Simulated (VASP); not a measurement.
Here is a VASP 6.6.1 calculation.

File INCAR:

```
SYSTEM = Si
ALGO = Normal
EDIFF = 1E-8
ENCUT = 520
GGA = PE
IBRION = 8
ISIF = 2
ISMEAR = -1
LASPH = .True.
LCHARG = .True.
LREAL = .False.
LWAVE = .False.
NBANDS = 21
NELM = 80
NSW = 1
PREC = Accurate
SIGMA = 0.1
```

Contents of KPOINTS:

```
k-points
0
Gamma
  8 8 8
  0 0 0
```

Contents of POSCAR:

```
Si
1.0
   -3.3360831900      3.3360831900      3.3360831900
    3.3360831900     -3.3360831900      3.3360831900
    3.3360831900      3.3360831900     -3.3360831900
Si
6
Direct
    0.7500000000      0.2500000000      0.5000000000
    0.7500000000      0.5000000000      0.2500000000
    0.5000000000      0.2500000000      0.7500000000
    0.2500000000      0.5000000000      0.7500000000
    0.2500000000      0.7500000000      0.5000000000
    0.5000000000      0.7500000000      0.2500000000
```

Potentials or basis: VASP PAW PBE potentials, release 64 (Si).

Command:

```console
$ cat potpaw_PBE.64/Si/POTCAR > POTCAR
$ mpirun -np 1 vasp_std > vasp.out
```

(1) Predict the highest phonon frequency at Γ.

Answers

(1) 485 cm⁻¹.

Caveat: the cell stands under pressure or tension, which shifts response properties.

The PBE phonon run behind this took 21 min of wall time on one MPI rank of Intel Xeon 8259CL. The host was shared, so the time is rough.
